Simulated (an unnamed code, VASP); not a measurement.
**GaSb: VASP beside the unnamed code**

The input INCAR:

```
SYSTEM = GaSb
PREC = Accurate
ENCUT = 520
EDIFF = 1E-6
ISMEAR = 0
SIGMA = 0.15
LREAL = .FALSE.
LASPH = .TRUE.
NELM = 80
ALGO = Normal
ISIF = 2
LWAVE = .FALSE.
LCHARG = .FALSE.
GGA = PE
NBANDS = 16
```

Contents of KPOINTS:

```
Automatic mesh
0
G
  24 24 24
  0 0 0
```

POSCAR

```
GaSb
1.0
   -2.8036254936      2.8036254936      1.5386377697
    2.8036254936     -2.8036254936      1.5386377697
    2.8036254936      2.8036254936     -1.5386377697
Ga Sb
1 1
Direct
    0.2500000000      0.7500000000      0.5000000000
    0.0000000000      0.0000000000      0.0000000000
```

Input for the unnamed code:

```yaml
crystal:
  lattice:
    - [-2.8036254936, 2.8036254936, 1.5386377697]
    - [2.8036254936, -2.8036254936, 1.5386377697]
    - [2.8036254936, 2.8036254936, -1.5386377697]
  atoms:
    - { symbol: Ga, position: [0.25, 0.75, 0.5] }
    - { symbol: Sb, position: [0.0, 0.0, 0.0] }
basis:
  ecutwfc: 420
kpoints:
  mp_grid: { grid: [24, 24, 24] }
hamiltonian:
  xc: pbe
scf:
  occupations: { method: gaussian, width: 0.15 }
output:
  forces: true
  stress: true
  eigenvalues: true
```

Alike in both runs: task single point; functional PBE; k mesh 24 × 24 × 24; occupations gaussian, width 0.15 eV; no spin polarisation.

|  | VASP | unnamed code |
| --- | --- | --- |
| version | VASP 6.6.1 | unnamed code |
| potentials or method | VASP PAW PBE potentials, release 64 (Ga_d, Sb) | scalar-relativistic, plane waves, PAW |
| plane-wave cutoff (eV) | 520 | 420 |
| valence electrons in the cell | 18 | 28 |

```tsv
	VASP	unnamed code	unnamed code less VASP
gap on the k mesh at the Fermi level (eV)	none	none	-
pressure (GPa)	0.0	-0.1	-0.01
traceless stress, the component that is largest in VASP (GPa)	1.45	1.48	+0.027
```

A gap of «none» marks a metal or a gap that the smearing closes. VASP's potentials hold 18 valence electrons a cell and the unnamed code's 28, so a difference there can come from the potentials and not from the codes.

Neither program's run includes spin-orbit coupling.

Cost of the runs:

|  | VASP | unnamed code |
| --- | --- | --- |
| wall time | not given | 38 s |
| run on | 1 core | 1 thread |
| processor | AMD EPYC 9R45 (Zen 5) | Intel Xeon 6975P-C (Granite Rapids) |
| launch command | `mpirun -np 1 vasp_std > vasp.out` | `dft run input.yaml --threads 1 --pin off --max-ram 2560MiB --backend cpu --events-out ev --progress --plain --runs-dir out` |

Each time is that of a single run on a host shared with other jobs, which can slow it. A time includes anything else that the run computed. The unnamed code was a development build. These times show the scale of the cost.
